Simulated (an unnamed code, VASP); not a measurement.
**Pb2O: VASP beside the unnamed code**

File INCAR:

```
SYSTEM = Pb2O
ALGO     = Normal         ! electronic algorithm
EDIFF    = 1E-7           ! SCF threshold, eV
ENCUT    = 520            ! plane-wave cutoff, eV
GGA      = PS             ! functional
ISIF     = 2              ! what is computed and relaxed
ISMEAR   = 0              ! smearing method
LASPH    = .True.         ! aspherical terms in the spheres
LCHARG   = .False.        ! write CHGCAR
LREAL    = .False.        ! projectors in reciprocal space
LWAVE    = .False.        ! write WAVECAR
NBANDS   = 43             ! bands
NELM     = 60             ! most SCF steps
PREC     = Accurate       ! precision mode
SIGMA    = 0.1            ! smearing width, eV
```

File KPOINTS:

```
k-points
0
Gamma
  8 8 8
  0 0 0
```

File POSCAR:

```
Pb2O
1.0
    5.2135003429      0.0000000000      0.0000000000
    0.0000000000      5.2135003429      0.0000000000
    0.0000000000      0.0000000000      5.2135003429
Pb O
4 2
Direct
    0.2500000000      0.2500000000      0.2500000000
    0.7500000000      0.7500000000      0.2500000000
    0.2500000000      0.7500000000      0.7500000000
    0.7500000000      0.2500000000      0.7500000000
    0.0000000000      0.0000000000      0.0000000000
    0.5000000000      0.5000000000      0.5000000000
```

Input for the unnamed code:

```yaml
crystal:
  lattice:
    - [5.2135003429, 0.0, 0.0]
    - [0.0, 5.2135003429, 0.0]
    - [0.0, 0.0, 5.2135003429]
  atoms:
    - { symbol: Pb, position: [0.25, 0.25, 0.25] }
    - { symbol: Pb, position: [0.75, 0.75, 0.25] }
    - { symbol: Pb, position: [0.25, 0.75, 0.75] }
    - { symbol: Pb, position: [0.75, 0.25, 0.75] }
    - { symbol: O, position: [0.0, 0.0, 0.0] }
    - { symbol: O, position: [0.5, 0.5, 0.5] }
basis:
  ecutwfc: 420
kpoints:
  mp_grid: { grid: [8, 8, 8] }
hamiltonian:
  xc: pbesol
scf:
  occupations: { method: gaussian, width: 0.1 }
output:
  forces: true
  stress: true
  eigenvalues: true
```

Alike in both runs: task single point; functional PBEsol; k mesh 8 × 8 × 8; occupations gaussian, width 0.1 eV; no spin polarisation.

|  | VASP | unnamed code |
| --- | --- | --- |
| version | VASP 6.6.1 | unnamed code |
| potentials or method | VASP PAW PBE potentials, release 64 (Pb_d, O) | scalar-relativistic, plane waves, PAW |
| plane-wave cutoff (eV) | 520 | 420 |
| valence electrons in the cell | 68 | 68 |

```tsv
	VASP	unnamed code	unnamed code less VASP
gap on the k mesh at the Fermi level (eV)	none	none	-
pressure (GPa)	6.3	6.3	-0.04
```

VASP's potentials were made for PBE, not for PBEsol. A gap of «none» marks a metal or a gap that the smearing closes. The functional is the same, so the differences come from potentials, cutoffs and numerics.

Spin-orbit coupling is off throughout.

Cost of the runs:

- unnamed code: 10 s of wall time on 1 thread of an Arm Neoverse V2, started by `dft run input.yaml --threads 1 --pin off --max-ram 2560MiB --backend cpu --events-out ev --progress --plain --runs-dir out`.

Each run was timed once on a host shared with other jobs, which can slow it. A time includes anything else that the run computed. The unnamed code was a development build. These times show the scale of the cost.
